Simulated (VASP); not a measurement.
# CaScC4N4 (P4/mmm) in VASP: single point with PBE

Aim: the single point of CaScC4N4 with PBE.

Everything below comes from runs of VASP 6.6.1. Logs are shortened: lines on timing, memory, paths and dates and some standing lists are left out, and cuts for length are marked.

**1. The cell of the first run**

Symmetry: P4/mmm, No. 123, tetragonal system. The conventional cell has a = 8.270 Å, b = 8.270 Å, c = 4.219 Å, α = 90.00°, β = 90.00°, γ = 90.00°. Within 3.3 Å of Ca (site symmetry 4/mmm) lie 4 C at 2.50 Å. Within 2.9 Å of Sc (site symmetry 4/mmm) lie 4 N at 2.18 Å. Within 1.6 Å of C (site symmetry m2m) lie 1 N at 1.17 Å. Within 1.6 Å of N (site symmetry m2m) lie 1 C at 1.17 Å.

**2. Single point, PBE, collinear spin, ferromagnetic start**

The input, INCAR:

```
SYSTEM = CaScC4N4
ALGO     = Normal         ! electronic algorithm
EDIFF    = 1E-6           ! SCF threshold, eV
ENCUT    = 1330           ! plane-wave cutoff, eV
GGA      = PE             ! functional
GGA_COMPAT= .False.      
ISIF     = 2              ! what is computed and relaxed
ISMEAR   = 0              ! smearing method
ISPIN    = 2              ! spin polarisation
LASPH    = .True.         ! aspherical terms in the spheres
LCHARG   = .False.        ! write CHGCAR
LMAXMIX  = 4              ! l up to which the mixer works
LORBIT   = 11             ! projections on sites
LREAL    = .False.        ! projectors in reciprocal space
LWAVE    = .False.        ! write WAVECAR
MAGMOM   = 0 0 1 1 1 1 1 1 1 1 ! initial moments
NBANDS   = 44             ! bands
NELM     = 200            ! most SCF steps
PREC     = Accurate       ! precision mode
SIGMA    = 0.1            ! smearing width, eV
```

The input, KPOINTS:

```
k-points
0
Gamma
  2 2 4
  0 0 0
```

The input, POSCAR:

```
CaScC4N4
1.0
    8.2699468277      0.0000000000      0.0000000000
    0.0000000000      8.2699468277      0.0000000000
    0.0000000000      0.0000000000      4.2190875122
Ca Sc C N
1 1 4 4
Direct
    0.0000000000      0.0000000000      0.0000000000
    0.5000000000      0.5000000000      0.0000000000
    0.2136434254      0.7863565746      0.0000000000
    0.7863565746      0.2136434254      0.0000000000
    0.2136434254      0.2136434254      0.0000000000
    0.7863565746      0.7863565746      0.0000000000
    0.3138734041      0.6861265959      0.0000000000
    0.6861265959      0.3138734041      0.0000000000
    0.3138734041      0.3138734041      0.0000000000
    0.6861265959      0.6861265959      0.0000000000
```

Potentials or basis: VASP PAW PBE potentials, release 64 (Ca_sv, Sc_sv, C_h, N_h).

Launch:

```sh
$ cat potpaw_PBE.64/Ca_sv/POTCAR potpaw_PBE.64/Sc_sv/POTCAR potpaw_PBE.64/C_h/POTCAR potpaw_PBE.64/N_h/POTCAR > POTCAR
$ mpirun -np 1 vasp_std > vasp.out
```

OUTCAR:

```text
SYSTEM = CaScC4N4
   EDIFF = 1E-6
   ENCUT = 1330
   GGA = PE
   ISIF = 2
   ISMEAR = 0
   ISPIN = 2
   LASPH = .True.
   LORBIT = 11
   LREAL = .False.
   NELM = 200
   PREC = Accurate

 ion  position               nearest neighbor table
   1  0.000  0.000  0.000-
   2  0.500  0.500  0.000-   7 2.18   8 2.18   9 2.18  10 2.18
   3  0.214  0.786  0.000-   7 1.17
   4  0.786  0.214  0.000-   8 1.17
   5  0.214  0.214  0.000-   9 1.17
   6  0.786  0.786  0.000-  10 1.17
   7  0.314  0.686  0.000-   3 1.17   2 2.18
   8  0.686  0.314  0.000-   4 1.17   2 2.18
   9  0.314  0.314  0.000-   5 1.17   2 2.18
  10  0.686  0.686  0.000-   6 1.17   2 2.18

  LATTYP: Found a simple tetragonal cell.
 ALAT       =     8.2699468277
 C/A-ratio  =     0.5101710567

  Lattice vectors:

 A1 = (   8.2699468277,   0.0000000000,   0.0000000000)
 A2 = (   0.0000000000,   8.2699468277,   0.0000000000)
 A3 = (   0.0000000000,   0.0000000000,   4.2190875122)

Analysis of symmetry for initial positions (statically):
=====================================================================
 Subroutine PRICEL returns:
 Original cell was already a primitive cell.

 Routine SETGRP: Setting up the symmetry group for a
 simple tetragonal supercell.

 Subroutine GETGRP returns: Found 16 space group operations
 (whereof 16 operations were pure point group operations)
 out of a pool of 16 trial point group operations.

The static configuration has the point symmetry D_4h.

Analysis of symmetry for dynamics (positions and initial velocities):
=====================================================================
 Subroutine PRICEL returns:
 Original cell was already a primitive cell.

 Routine SETGRP: Setting up the symmetry group for a
 simple tetragonal supercell.

 Subroutine GETGRP returns: Found 16 space group operations
 (whereof 16 operations were pure point group operations)
 out of a pool of 16 trial point group operations.

The dynamic configuration has the point symmetry D_4h.

Analysis of structural, dynamic, and magnetic symmetry:
=====================================================================
 Subroutine PRICEL returns:
 Original cell was already a primitive cell.

 Routine SETGRP: Setting up the symmetry group for a
 simple tetragonal supercell.

 Subroutine GETGRP returns: Found 16 space group operations
 (whereof 16 operations were pure point group operations)
 out of a pool of 16 trial point group operations.

The overall configuration has the point symmetry D_4h.

 Subroutine INISYM returns: Found 16 space group operations
 (whereof 16 operations are pure point group operations),
 and found     1 'primitive' translations

----------------------------------------------------------------------------------------

                                     Primitive cell

  volume of cell :     288.5519

  direct lattice vectors                    reciprocal lattice vectors
     8.269946828  0.000000000  0.000000000     0.120919762  0.000000000  0.000000000
     0.000000000  8.269946828  0.000000000     0.000000000  0.120919762  0.000000000
     0.000000000  0.000000000  4.219087512     0.000000000  0.000000000  0.237018075

  length of vectors
     8.269946828  8.269946828  4.219087512     0.120919762  0.120919762  0.237018075

  position of ions in fractional coordinates (direct lattice)
     0.000000000  0.000000000  0.000000000
     0.500000000  0.500000000  0.000000000
     0.213643425  0.786356575  0.000000000
     0.786356575  0.213643425  0.000000000
     0.213643425  0.213643425  0.000000000
     0.786356575  0.786356575  0.000000000
     0.313873404  0.686126596  0.000000000
     0.686126596  0.313873404  0.000000000
     0.313873404  0.313873404  0.000000000
     0.686126596  0.686126596  0.000000000

  ion indices of the primitive-cell ions
   primitive index   ion index
[... 50 lines left out ...]
   total plane-waves  NPLWV = 480200
   dimension x,y,z NGX =    98 NGY =   98 NGZ =   50
   dimension x,y,z NGXF=   196 NGYF=  196 NGZF=  100
   ions per type =               1   1   4   4
   NGX,Y,Z   is equivalent  to a cutoff of  19.70, 19.70, 19.70 a.u.
   NGXF,Y,Z  is equivalent  to a cutoff of  39.40, 39.40, 39.40 a.u.
 SYSTEM =  CaScC4N4
   PREC   = accura    normal or accurate (medium, high low for compatibility)
   ISTART =      0    job   : 0-new  1-cont  2-samecut
   ICHARG =      2    charge: 1-file 2-atom 10-const
   ISPIN  =      2    spin polarized calculation?
   LNONCOLLINEAR =      F non collinear calculations
   LSORBIT =      F    spin-orbit coupling
   LASPH  =      T    aspherical Exc in radial PAW
   ENCUT  = 1330.0 eV  97.75 Ry    9.89 a.u.  24.59 24.59 12.55*2*pi/ulx,y,z
   NELM   =    200;   NELMIN=  2; NELMDL= -5     # of ELM steps
   EDIFF  = 0.1E-05   stopping-criterion for ELM
   LREAL  =      F    real-space projection
   EDIFFG = 0.1E-04   stopping-criterion for IOM
   NSW    =      0    number of steps for IOM
   IBRION =     -1    ionic relax: 0-MD 1-quasi-New 2-CG
   NFREE  =      0    steps in history (QN), initial steepest desc. (CG)
   ISIF   =      2    stress and relaxation
   ISYM   =      2    0-nonsym 1-usesym 2-fastsym
   POTIM  = 0.5000    time-step for ionic-motion
   TEBEG  =    0.0;   TEEND  =   0.0 temperature during run
   PSTRESS=    0.0 pullay stress
   NELECT =      57.0000    total number of electrons
   NUPDOWN=      -1.0000    fix difference up-down
   EMIN   =  10.00;   EMAX   =-10.00  energy-range for DOS
   EFERMI =   0.00;   METHOD = LEGACY
   ISMEAR =     0;   SIGMA  =   0.10  broadening in eV -4-tet -1-fermi 0-gaus
   EFERMI_NEDOS =   21; number of points for ismear=-14 and -15
   IALGO  =     38    algorithm
   IMIX   =      4    mixing-type and parameters
     AMIX     =   0.40;   BMIX     =  1.00
     AMIX_MAG =   1.60;   BMIX_MAG =  1.00
  volume/ion in A,a.u.               =      28.86       194.72
  Fermi-wavevector in a.u.,A,eV,Ry     =   0.953437  1.801734 12.368257  0.909041
  Thomas-Fermi vector in A             =   2.082091
   LORBIT       =     11    0 simple, 1 ext, 2 COOP (PROOUT), +10 PAW based schemes
   GGA     = PE    functional components
   LHFCALC =     F    Hartree Fock is set to
   AEXX    =    0.0000 exact exchange contribution
   IVDW    =     0    specifies the selected vdW correction
   LEPSILON=     F    determine dielectric tensor
   LRPA    =     F    only Hartree local field effects (RPA)
 spin polarized calculation
 Gauss-broadening in eV      SIGMA  =   0.10
  energy-cutoff  :     1330.00
  volume of cell :      288.55
 maximum number of plane-waves:     31858
   NGX = 49   NGY = 49   NGZ = 25

 number of electron      56.9999999 magnetization       0.9493289

 Free energy of the ion-electron system (eV)
  ---------------------------------------------------
  ext. energy  EPLUGINS =         0.00000000
  ---------------------------------------------------
  free energy    TOTEN  =       -78.75954268 eV

  energy without entropy =      -78.74508171  energy(sigma->0) =      -78.75231220

 E-fermi :   0.1206     XC(G=0):  -6.0448

 val. band max:        0.1195431736   @ k =   0.5000   0.0000   0.5000
 cond. band min:       0.1677002296   @ k =   0.0000   0.0000   0.0000
 fundamental gap:      0.0481570560
 Fermi energy:         0.1205587068

 spin component 1

 k-point     1 :       0.0000    0.0000    0.0000
  band No.  band energies     occupation
      1     -50.8587      1.00000
      2     -42.2003      1.00000
      3     -29.5800      1.00000
      4     -29.4619      1.00000
      5     -29.4619      1.00000
      6     -23.4856      1.00000
[... 376 lines left out ...]
     39       3.1009      0.00000
     40       3.3990      0.00000
 Fermi energy:         0.1205587068

 spin component 2

 k-point     1 :       0.0000    0.0000    0.0000
  band No.  band energies     occupation
      1     -50.4671      1.00000
      2     -42.1889      1.00000
      3     -29.1512      1.00000
      4     -29.1512      1.00000
      5     -28.9964      1.00000
      6     -23.4759      1.00000
[... 376 lines left out ...]
     39       3.1310      0.00000
     40       3.4185      0.00000
 [bands above 40 left out]

------------------------ aborting loop because EDIFF is reached ----------------------------------------

  FORCE on cell =-STRESS in cart. coord.  units (eV):
  Direction    XX          YY          ZZ          XY          YZ          ZX
  --------------------------------------------------------------------------------------
  -------------------------------------------------------------------------------------
  Total        0.2299727      0.2299727      0.2082793      0.0000000      0.0000000      0.0000000
  in kB        1.2769176      1.2769176      1.1564657      0.0000000      0.0000000      0.0000000
  external PRESSURE =       1.2367670 kB  Pullay stress =       0.0000000 kB

 VOLUME and BASIS-vectors are now :
 -----------------------------------------------------------------------------
  energy-cutoff  :     1330.00
  volume of cell :      288.55
      direct lattice vectors                 reciprocal lattice vectors
     8.269946828  0.000000000  0.000000000     0.120919762  0.000000000  0.000000000
     0.000000000  8.269946828  0.000000000     0.000000000  0.120919762  0.000000000
     0.000000000  0.000000000  4.219087512     0.000000000  0.000000000  0.237018075

 POSITION                                       TOTAL-FORCE (eV/Angst)
 -----------------------------------------------------------------------------------
      0.00000      0.00000      0.00000        -0.000000     -0.000000      0.000000
      4.13497      4.13497      0.00000        -0.000000     -0.000000      0.000000
      1.76682      6.50313      0.00000         0.048402     -0.048402     -0.000000
      6.50313      1.76682      0.00000        -0.048402      0.048402      0.000000
      1.76682      1.76682      0.00000         0.048402      0.048402      0.000000
      6.50313      6.50313      0.00000        -0.048402     -0.048402      0.000000
      2.59572      5.67423      0.00000        -0.118823      0.118823      0.000000
      5.67423      2.59572      0.00000         0.118823     -0.118823     -0.000000
      2.59572      2.59572      0.00000        -0.118823     -0.118823      0.000000
      5.67423      5.67423      0.00000         0.118823      0.118823     -0.000000
 -----------------------------------------------------------------------------------
    total drift:                               -0.000000      0.000000     -0.000000

  FREE ENERGIE OF THE ION-ELECTRON SYSTEM (eV)
  ---------------------------------------------------
  free  energy   TOTEN  =       -78.7595426814 eV

  energy  without entropy=      -78.7450817141  energy(sigma->0) =      -78.75231220

 total charge

# of ion       s       p       d       tot
------------------------------------------
    1        2.037   5.867   0.204   8.107
    2        2.190   6.162   0.963   9.315
    3        0.533   0.933   0.000   1.466
    4        0.533   0.933   0.000   1.466
    5        0.533   0.933   0.000   1.466
    6        0.533   0.933   0.000   1.466
    7        0.756   1.545   0.000   2.302
    8        0.756   1.545   0.000   2.302
    9        0.756   1.545   0.000   2.302
   10        0.756   1.545   0.000   2.302
--------------------------------------------------
tot          9.384  21.941   1.166  32.491

 magnetization (x)

# of ion       s       p       d       tot
------------------------------------------
    1        0.000   0.001   0.011   0.012
    2        0.041   0.011   0.421   0.473
    3        0.000   0.005   0.000   0.005
    4        0.000   0.005   0.000   0.005
    5        0.000   0.005   0.000   0.005
    6        0.000   0.005   0.000   0.005
    7       -0.000  -0.002   0.000  -0.002
    8       -0.000  -0.002   0.000  -0.002
    9       -0.000  -0.002   0.000  -0.002
   10       -0.000  -0.002   0.000  -0.002
--------------------------------------------------
tot          0.040   0.026   0.432   0.498
```

It took 13 min on 1 thread of Intel Xeon 6975P-C (Granite Rapids), shared host; peak memory 1.8 GiB.

What came out:

- Free energy: -78.7595 eV
- Pressure: 0.1 GPa
- Largest force: 0.168 eV/Å
- Net moment: 0.95 μB per cell
- Site moments: Ca +0.01; Sc +0.47; C +0.01; N -0.00 μB
- Valence electrons inside the program's atomic spheres: Ca 8.11; Sc 9.31; C 1.47; N 2.30

Forces in eV/Å, atoms in the order of the input:
```
Ca   0.000  0.000  0.000
Sc   0.000  0.000  0.000
C    0.048 -0.048  0.000
C   -0.048  0.048  0.000
C    0.048  0.048  0.000
C   -0.048 -0.048  0.000
N   -0.119  0.119  0.000
N    0.119 -0.119  0.000
N   -0.119 -0.119  0.000
N    0.119  0.119  0.000
```

Levels at points of the mesh, in eV from the Fermi level:
Spin up:
```csv
k point,band 26,band 27,band 28,band 29,band 30,band 31,band 32,band 33
"(0.00, 0.00, 0.00)",-4.66,-4.58,-4.58,-0.97,-0.08,0.36,0.75,0.75
"(0.50, 0.00, 0.00)",-4.83,-4.60,-4.57,-0.97,0.36,0.51,0.82,0.90
"(0.50, 0.50, 0.00)",-4.93,-4.36,-4.36,-0.97,0.36,0.72,0.76,0.76
"(0.00, 0.00, 0.50)",-4.63,-4.41,-4.41,0.05,0.10,0.10,0.27,1.14
"(0.50, 0.00, 0.50)",-4.66,-4.52,-4.48,0.00,0.41,0.45,0.58,0.99
"(0.50, 0.50, 0.50)",-4.88,-4.24,-4.24,0.11,0.11,0.76,0.83,1.06
```
Spin down:
| k point | band 26 | band 27 | band 28 | band 29 | band 30 | band 31 |
| --- | --- | --- | --- | --- | --- | --- |
| (0.00, 0.00, 0.00) | -4.65 | -4.56 | -4.56 | 0.05 | 0.26 | 0.37 |
| (0.50, 0.00, 0.00) | -4.80 | -4.59 | -4.55 | 0.30 | 0.35 | 0.71 |
| (0.50, 0.50, 0.00) | -4.92 | -4.34 | -4.34 | 0.30 | 0.34 | 0.94 |
| (0.00, 0.00, 0.50) | -4.62 | -4.39 | -4.39 | 0.19 | 0.26 | 0.26 |
| (0.50, 0.00, 0.50) | -4.63 | -4.51 | -4.45 | 0.14 | 0.61 | 0.70 |
| (0.50, 0.50, 0.50) | -4.86 | -4.22 | -4.22 | 0.27 | 0.27 | 0.83 |

Caveat: the k points lie up to 0.38 Å⁻¹ apart; a moment this small can come from the mesh or the smearing.
